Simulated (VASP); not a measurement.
Input of a VASP 6.6.1 run:

The input INCAR:

```
PREC = Accurate
ENCUT = 600
EDIFF = 1E-6
ISMEAR = 0
SIGMA = 0.1
LREAL = False
LASPH = True
NELM = 120
ALGO = Normal
ISIF = 2
LWAVE = False
LCHARG = False
GGA = PE
NBANDS = 13
GGA_COMPAT = False
```

Contents of KPOINTS:

```
regular mesh
0
Gamma
  10 10 10
```

Contents of POSCAR:

```
O
1.0
    0.0000000000      2.1994236165      2.1994236165
    2.1994236165      0.0000000000      2.1994236165
    2.1994236165      2.1994236165      0.0000000000
O
2
Direct
    0.2500000000      0.2500000000      0.2500000000
    0.0000000000      0.0000000000      0.0000000000
```

Potentials or basis: VASP PAW PBE potentials, release 64 (O).

Command:

```bash
$ cat potpaw_PBE.64/O/POTCAR > POTCAR
$ mpirun -np 1 vasp_std > vasp.out
```

Question: Estimate the band gap on the k mesh.

Answer: Zero (bands 6 and 7 overlap by 1.07 eV).

Question: What does it give for the pressure?

Answer: 0.2 GPa.

The PBE single point behind this (2 atoms in its input) needed 15 s of wall time on one MPI rank of Intel Xeon Platinum 8259CL (Skylake/Cascade Lake). The host was shared, so the time is rough.
